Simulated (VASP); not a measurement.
Si16C15N (a cell with a defect), 32 atoms in the cell. The cell holds a defect, 32 atoms: a = 6.156 Å, b = 5.331 Å, c = 10.076 Å, α = 90.00°, β = 90.00°, γ = 90.00°. 

```yaml
Program: VASP 6.6.1
Task: single point
Functional: r2SCAN
Potentials_or_basis: VASP PAW PBE potentials, release 64 (Si, C, N)
Cutoff: 580 eV
k_mesh: 2 × 2 × 2, shifted
Occupations: fermi-dirac, width 0.05 eV
Spin: no spin polarisation
Dipole_correction: no
Charge: 1
Further_INCAR_settings: LREAL = Auto; ALGO = Normal; EDIFF = 1e-06; NBANDS = 86; NELECT = 128.0
```

Potentials or basis: VASP PAW PBE potentials, release 64 (Si, C, N).

Run with:

```console
$ cat potpaw_PBE.64/Si/POTCAR potpaw_PBE.64/C/POTCAR potpaw_PBE.64/N/POTCAR > POTCAR
$ cp INCAR.step1 INCAR
$ mpirun -np 1 vasp_std > vasp.out
$ cp INCAR.step2 INCAR
$ mpirun -np 1 vasp_std > vasp.out
```

Hardware: 1 thread of Oxide Virtual Turin-like Processor (shared host).

Q: How long does it take, and how much memory?

A: It took 14 min on 1 thread of Oxide Virtual Turin-like Processor (shared host), peak memory 0.44 GiB. Counts: k points 4.
